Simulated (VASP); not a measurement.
# Rh (C2/c) in VASP: single point with BLYP

Aim: the single point of Rh with BLYP.

Program: VASP 6.6.1. These are calculated values, not measurements. Logs are shortened: lines on timing, memory, paths and dates and some standing lists are left out, and cuts for length are marked.

## 1. The cell of the first run

The typed cell holds 2 atoms: a = 4.349 Å, b = 4.349 Å, c = 2.766 Å, α = 90.01°, β = 90.01°, γ = 143.21°.

## 2. Single point, BLYP

File INCAR:

```
PREC = Accurate
ENCUT = 520
EDIFF = 1E-7
ISMEAR = -1
SIGMA = 0.1
LREAL = F
LASPH = T
NELM = 100
ALGO = Normal
ISIF = 2
LWAVE = F
LCHARG = F
GGA = B5
ALDAX = 1.0
AGGAX = 1.0
AGGAC = 1.0
ALDAC = 0.0
NBANDS = 22
ISYM = 0
```

File KPOINTS:

```
Automatic mesh
0
Gamma
  14 14 9
```

File POSCAR:

```
Rh
1.0
   -2.7122877415      3.1236444826      1.3410373582
    3.1236444826     -2.7122877415      1.3410373582
    1.9111470824      1.9111470824     -0.5876367333
Rh
2
Direct
    0.0101195011      0.9898804989      0.0000000000
    0.7398804989      0.2601195011      0.5000000000
```

Potentials or basis: VASP PAW PBE potentials, release 64 (Rh_pv).

Command:

```sh
> cat potpaw_PBE.64/Rh_pv/POTCAR > POTCAR
> mpirun -np 1 vasp_std > vasp.out
```

OUTCAR:

```text
PREC = Accurate
   ENCUT = 520
   EDIFF = 1E-7
   ISMEAR = -1
   LREAL = F
   LASPH = T
   NELM = 100
   ISIF = 2
   GGA = B5
   ISYM = 0

 ion  position               nearest neighbor table
   1  0.010  0.990  0.000-   2 2.62   2 2.62   2 2.72   2 2.72   2 2.72   2 2.72
   2  0.740  0.260  0.500-   1 2.62   1 2.62   1 2.72   1 2.72   1 2.72   1 2.72

IMPORTANT INFORMATION: All symmetrisations will be switched off!
NOSYMM: (Re-)initialisation of all symmetry stuff for point group C_1.

----------------------------------------------------------------------------------------

                                     Primitive cell

  volume of cell :      31.3248

  direct lattice vectors                    reciprocal lattice vectors
    -2.712287741  3.123644483  1.341037358    -0.030936540  0.140415689  0.356054590
     3.123644483 -2.712287741  1.341037358     0.140415689 -0.030936540  0.356054590
     1.911147082  1.911147082 -0.587636733     0.249840795  0.249840795 -0.076637459

  length of vectors
     4.348797632  4.348797632  2.765914545     0.383990243  0.383990243  0.361544114

  position of ions in fractional coordinates (direct lattice)
     0.010119501  0.989880499  0.000000000
     0.739880499  0.260119501  0.500000000

  ion indices of the primitive-cell ions
   primitive index   ion index
                 1           1
                 2           2

----------------------------------------------------------------------------------------

 KPOINTS: Automatic mesh

Automatic generation of k-mesh.
 Grid dimensions read from file:
 generate k-points for:   14   14    9

 Generating k-lattice:

  Cartesian coordinates                     Fractional coordinates (reciprocal lattice)
    -0.002209753  0.010029692  0.025432471     0.071428571 -0.000000000  0.000000000
     0.010029692 -0.002209753  0.025432471    -0.000000000  0.071428571  0.000000000
     0.027760088  0.027760088 -0.008515273     0.000000000  0.000000000  0.111111111

  Length of vectors
     0.027427874  0.027427874  0.040171568

  Shift w.r.t. Gamma in fractional coordinates (k-lattice)
     0.000000000  0.000000000  0.000000000

 Subroutine IBZKPT returns following result:
 ===========================================

 Found    884 irreducible k-points:

 Following reciprocal coordinates:
            Coordinates               Weight
  0.000000  0.000000  0.000000      1.000000
  0.071429  0.000000  0.000000      2.000000
  0.000000 -0.071429  0.000000      2.000000
  0.142857  0.000000  0.000000      2.000000
  0.000000 -0.142857  0.000000      2.000000
  0.214286  0.000000  0.000000      2.000000
[... 16 lines left out ...]
  0.357143  0.071429  0.000000      2.000000
 -0.071429 -0.357143  0.000000      2.000000
 [... further k-points ...]
   k-points           NKPTS =    884   k-points in BZ     NKDIM =    884   number of bands    NBANDS=     22
   number of dos      NEDOS =    301   number of ions     NIONS =      2
   total plane-waves  NPLWV =  24576
   dimension x,y,z NGX =    32 NGY =   32 NGZ =   24
   dimension x,y,z NGXF=    64 NGYF=   64 NGZF=   48
   ions per type =               2
   NGX,Y,Z   is equivalent  to a cutoff of  12.23, 12.23, 14.43 a.u.
   NGXF,Y,Z  is equivalent  to a cutoff of  24.47, 24.47, 28.85 a.u.
 SYSTEM =  unknown system
   PREC   = accura    normal or accurate (medium, high low for compatibility)
   ISTART =      0    job   : 0-new  1-cont  2-samecut
   ICHARG =      2    charge: 1-file 2-atom 10-const
   ISPIN  =      1    spin polarized calculation?
   LNONCOLLINEAR =      F non collinear calculations
   LSORBIT =      F    spin-orbit coupling
   LASPH  =      T    aspherical Exc in radial PAW
   ENCUT  =  520.0 eV  38.22 Ry    6.18 a.u.   8.09  8.09  5.14*2*pi/ulx,y,z
   NELM   =    100;   NELMIN=  2; NELMDL= -5     # of ELM steps
   EDIFF  = 0.1E-06   stopping-criterion for ELM
   LREAL  =      F    real-space projection
   EDIFFG = 0.1E-05   stopping-criterion for IOM
   NSW    =      0    number of steps for IOM
   IBRION =     -1    ionic relax: 0-MD 1-quasi-New 2-CG
   NFREE  =      0    steps in history (QN), initial steepest desc. (CG)
   ISIF   =      2    stress and relaxation
   ISYM   =      0    0-nonsym 1-usesym 2-fastsym
   POTIM  = 0.5000    time-step for ionic-motion
   TEBEG  =    0.0;   TEEND  =   0.0 temperature during run
   PSTRESS=    0.0 pullay stress
   NELECT =      30.0000    total number of electrons
   NUPDOWN=      -1.0000    fix difference up-down
   EMIN   =  10.00;   EMAX   =-10.00  energy-range for DOS
   EFERMI =   0.00;   METHOD = LEGACY
   ISMEAR =    -1;   SIGMA  =   0.10  broadening in eV -4-tet -1-fermi 0-gaus
   EFERMI_NEDOS =   21; number of points for ismear=-14 and -15
   IALGO  =     38    algorithm
   IMIX   =      4    mixing-type and parameters
     AMIX     =   0.40;   BMIX     =  1.00
     AMIX_MAG =   1.60;   BMIX_MAG =  1.00
  volume/ion in A,a.u.               =      15.66       105.69
  Fermi-wavevector in a.u.,A,eV,Ry     =   1.613687  3.049426 35.429381  2.603986
  Thomas-Fermi vector in A             =   2.708717
   LORBIT       =      0    0 simple, 1 ext, 2 COOP (PROOUT), +10 PAW based schemes
   GGA     = B5    functional components
   LHFCALC =     F    Hartree Fock is set to
   AEXX    =    0.0000 exact exchange contribution
   IVDW    =     0    specifies the selected vdW correction
   LEPSILON=     F    determine dielectric tensor
   LRPA    =     F    only Hartree local field effects (RPA)
 non-spin polarized calculation
  energy-cutoff  :      520.00
  volume of cell :       31.32
 maximum number of plane-waves:       860
   NGX = 17   NGY = 17   NGZ = 11

 number of electron      30.0000002 magnetization

 Free energy of the ion-electron system (eV)
  ---------------------------------------------------
  ext. energy  EPLUGINS =         0.00000000
  ---------------------------------------------------
  free energy    TOTEN  =       -12.08986510 eV

  energy without entropy =      -11.98354500  energy(sigma->0) =      -12.03670505

 E-fermi :  10.2416     XC(G=0): -12.5026

 val. band max:       10.2371981060   @ k =   0.3571   0.0714   0.4444
 cond. band min:      10.2419800861   @ k =   0.0000  -0.3571   0.0000
 fundamental gap:      0.0047819802
 Fermi energy:        10.2416360102

 k-point     1 :       0.0000    0.0000    0.0000
  band No.  band energies     occupation
      1     -36.4310      2.00000
      2     -35.9587      2.00000
      3     -35.8400      2.00000
      4     -35.7888      2.00000
      5     -35.7574      2.00000
      6     -35.7291      2.00000
[... 14 lines left out ...]
     21      27.7185      0.00000
     22      27.8435      0.00000

 k-point     2 :       0.0714    0.0000    0.0000
  band No.  band energies     occupation
      1     -36.4250      2.00000
      2     -35.9550      2.00000
      3     -35.8662      2.00000
      4     -35.7819      2.00000
      5     -35.7731      2.00000
      6     -35.7301      2.00000
[... 14 lines left out ...]
     21      26.5069      0.00000
     22      27.2700      0.00000

 k-point     3 :       0.0000   -0.0714    0.0000
  band No.  band energies     occupation
      1     -36.4250      2.00000
      2     -35.9550      2.00000
      3     -35.8662      2.00000
      4     -35.7819      2.00000
      5     -35.7731      2.00000
      6     -35.7301      2.00000
[... 14 lines left out ...]
     21      26.5069      0.00000
     22      27.2700      0.00000

 k-point     4 :       0.1429    0.0000    0.0000
  band No.  band energies     occupation
      1     -36.4082      2.00000
      2     -35.9446      2.00000
      3     -35.9235      2.00000
      4     -35.8162      2.00000
      5     -35.7792      2.00000
      6     -35.7333      2.00000
[... 14 lines left out ...]
     21      24.5617      0.00000
     22      25.7051      0.00000

 k-point     5 :       0.0000   -0.1429    0.0000
  band No.  band energies     occupation
      1     -36.4082      2.00000
      2     -35.9446      2.00000
      3     -35.9235      2.00000
      4     -35.8162      2.00000
      5     -35.7792      2.00000
      6     -35.7333      2.00000
[... 14 lines left out ...]
     21      24.5617      0.00000
     22      25.7051      0.00000

 k-point     6 :       0.2143    0.0000    0.0000
  band No.  band energies     occupation
      1     -36.3840      2.00000
      2     -35.9960      2.00000
      3     -35.9286      2.00000
      4     -35.8755      2.00000
      5     -35.7877      2.00000
      6     -35.7388      2.00000
[... 14 lines left out ...]
     21      24.2490      0.00000
     22      25.7304      0.00000

 k-point     7 :       0.0000   -0.2143    0.0000
  band No.  band energies     occupation
      1     -36.3840      2.00000
      2     -35.9960      2.00000
      3     -35.9286      2.00000
      4     -35.8755      2.00000
      5     -35.7877      2.00000
      6     -35.7388      2.00000
[... 324 lines left out ...]
      6     -35.7399      2.00000
[... 14 lines left out ...]
     21      22.3403      0.00000
     22      26.8899      0.00000

 k-point    21 :       0.2857    0.0714   -0.0000
  band No.  band energies     occupation
      1     -36.3545      2.00000
      2     -36.1245      2.00000
      3     -35.9964      2.00000
      4     -35.8963      2.00000
      5     -35.8088      2.00000
      6     -35.7488      2.00000
[... 14 lines left out ...]
     21      22.4143      0.00000
     22      27.9595      0.00000

 k-point    22 :      -0.0714   -0.2857    0.0000
  band No.  band energies     occupation
      1     -36.3545      2.00000
      2     -36.1245      2.00000
      3     -35.9964      2.00000
      4     -35.8963      2.00000
      5     -35.8088      2.00000
      6     -35.7488      2.00000
[... 14 lines left out ...]
     21      22.4143      0.00000
     22      27.9595      0.00000

 k-point    23 :       0.3571    0.0714    0.0000
  band No.  band energies     occupation
      1     -36.3390      2.00000
      2     -36.1731      2.00000
      3     -36.0193      2.00000
      4     -35.8786      2.00000
      5     -35.8315      2.00000
      6     -35.7593      2.00000
[... 14 lines left out ...]
     21      23.6748      0.00000
     22      27.5763      0.00000

 k-point    24 :      -0.0714   -0.3571    0.0000
  band No.  band energies     occupation
      1     -36.3390      2.00000
      2     -36.1731      2.00000
      3     -36.0193      2.00000
      4     -35.8786      2.00000
      5     -35.8315      2.00000
      6     -35.7593      2.00000
[... 14 lines left out ...]
     21      23.6748      0.00000
     22      27.5763      0.00000

 [... further k-points ...]

------------------------ aborting loop because EDIFF is reached ----------------------------------------

  FORCE on cell =-STRESS in cart. coord.  units (eV):
  Direction    XX          YY          ZZ          XY          YZ          ZX
  --------------------------------------------------------------------------------------
  -------------------------------------------------------------------------------------
  Total        0.1028788      0.1028787      0.0734797     -0.0067216     -0.0006527     -0.0006527
  in kB        5.2619737      5.2619680      3.7582902     -0.3437898     -0.0333831     -0.0333832
  external PRESSURE =       4.7607440 kB  Pullay stress =       0.0000000 kB

 VOLUME and BASIS-vectors are now :
 -----------------------------------------------------------------------------
  energy-cutoff  :      520.00
  volume of cell :       31.32
      direct lattice vectors                 reciprocal lattice vectors
    -2.712287741  3.123644483  1.341037358    -0.030936540  0.140415689  0.356054590
     3.123644483 -2.712287741  1.341037358     0.140415689 -0.030936540  0.356054590
     1.911147082  1.911147082 -0.587636733     0.249840795  0.249840795 -0.076637459

 POSITION                                       TOTAL-FORCE (eV/Angst)
 -----------------------------------------------------------------------------------
      3.06459     -2.65323      1.34104        -0.000353      0.000354     -0.000000
     -0.23867      2.56118      1.04722         0.000353     -0.000354      0.000000
 -----------------------------------------------------------------------------------
    total drift:                               -0.000004      0.000004     -0.000000

  FREE ENERGIE OF THE ION-ELECTRON SYSTEM (eV)
  ---------------------------------------------------
  free  energy   TOTEN  =       -12.0898651040 eV

  energy  without entropy=      -11.9835449965  energy(sigma->0) =      -12.03670505
```

It used 510 s of CPU time on 1 thread of Intel Xeon 8481C (shared host).

What came out:

| Property | Result |
| --- | --- |
| Free energy | -12.0899 eV |
| Pressure | 0.5 GPa |
| Band gap on the k mesh | zero (bands 15 and 16 overlap by 1.67 eV) |

Levels at points of the mesh, in eV from the Fermi level:
```tsv
k point	band 11	band 12	band 13	band 14	band 15	band 16	band 17	band 18	band 19	band 20
(0.00, 0.00, 0.00)	-3.01	-1.50	-1.47	-0.75	-0.36	0.12	1.09	2.90	9.72	13.27
(0.50, 0.00, 0.00)	-2.37	-2.13	-1.32	-1.25	-0.66	0.51	2.18	4.23	4.83	10.86
(0.00, 0.50, 0.00)	-2.37	-2.13	-1.32	-1.25	-0.66	0.51	2.18	4.23	4.83	10.86
(0.50, 0.50, 0.00)	-2.53	-2.43	-1.37	-1.21	-0.97	-0.66	0.46	0.70	13.48	16.03
```

Caveat: the PAW data sets were made with another functional, which shifts forces and pressure a little.
